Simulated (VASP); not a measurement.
Runs of VASP 6.6.1 on GaSb. The structure is that of space group Immm (No. 71), or close to it. The cells are those of the table. 

```csv
cell,gap on the mesh (eV),pressure (GPa)
"a = 4.122 Å, angles 135.0, 103.6, 93.3°, 2 atoms",none,3.3
"a = 4.349 Å, angles 131.7, 104.8, 94.6°, 2 atoms",none,-5.3
"a = 4.481 Å, angles 138.2, 102.6, 92.1°, 2 atoms",none,(a)
"a = 4.082 Å, angles 132.8, 104.4, 94.1°, 2 atoms",none,3.5
"a = 4.165 Å, angles 137.1, 103.0, 92.4°, 2 atoms",none,3.5
```

Alike in all rows: task single point; level PBE; potentials or basis VASP PAW PBE potentials, release 64 (Ga_d, Sb); no spin polarisation; k mesh 18 × 18 × 18; cutoff (eV) 520; smearing gaussian 0.15 eV.

**Question.** Estimate the missing entries.

**Answer.** (a) -5.2.

Caveats: spin-orbit coupling is left out, which moves the levels of the heavy elements; the cell stands under pressure (at least some runs); the cell stands under tension (at least some runs).

A k mesh can miss the band edges, and the runs leave out spin-orbit coupling on Ga, Sb.

A gap of «none» marks levels without a gap at the run's occupations.

Run times: 5 timed runs behind this (PBE single point; inputs of 2 atoms) needed 2.8 to 13 min of wall time each (median 9.1 min), on one MPI rank of AMD EPYC 7R13 or Intel Xeon 6975P-C (Granite Rapids). Launch command: `mpirun -np 1 vasp_std > vasp.out`. The hosts were shared, so the times are rough.
